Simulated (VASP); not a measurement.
Input of a VASP 6.6.1 run:

File INCAR:

```
PREC = Accurate
ENCUT = 500
EDIFF = 1E-6
ISMEAR = 0
SIGMA = 0.1
LREAL = False
LASPH = True
NELM = 200
ALGO = Normal
ISIF = 2
LWAVE = False
LCHARG = True
GGA = PE
LELF = True
LVHAR = True
NBANDS = 32
GGA_COMPAT = False
LMAXMIX = 6
```

KPOINTS

```
regular mesh
0
Gamma
  6 6 6
```

The input POSCAR:

```
Sr4Er
1.0
    6.3991186827      0.0000000000      0.0000000000
    0.0000000000      6.3991186827      0.0000000000
    0.0000000000      0.0000000000      6.3991186827
Sr Er
4 1
Direct
    0.5000000000      0.5000000000      0.5000000000
    0.0000000000      0.5000000000      0.5000000000
    0.5000000000      0.0000000000      0.5000000000
    0.5000000000      0.5000000000      0.0000000000
    0.0000000000      0.0000000000      0.0000000000
```

Potentials or basis: VASP PAW PBE potentials, release 64 (Sr_sv, Er_3), 4f in core.

Run with:

```console
$ cat potpaw_PBE.64/Sr_sv/POTCAR potpaw_PBE.64/Er_3/POTCAR > POTCAR
$ mpirun -np 1 vasp_std > vasp.out
```

Question: Estimate the band gap on the k mesh.

Answer: Zero (an odd number of electrons rules out a gap without spin polarisation).

Question: Estimate the pressure.

Answer: 0.0 GPa.

Caveat: spin-orbit coupling is left out, which moves the levels of the heavy elements; the 4f electrons are frozen in the core, so they carry no moment and show no levels. Spin polarisation is off, so any magnetic state and its effect on volume and gap are missing.

Time and hardware: the PBE single point behind this (5 atoms in its input) took 3.3 min of wall time on one MPI rank of AMD EPYC 7R13 (Zen 3). The host was shared with other jobs.
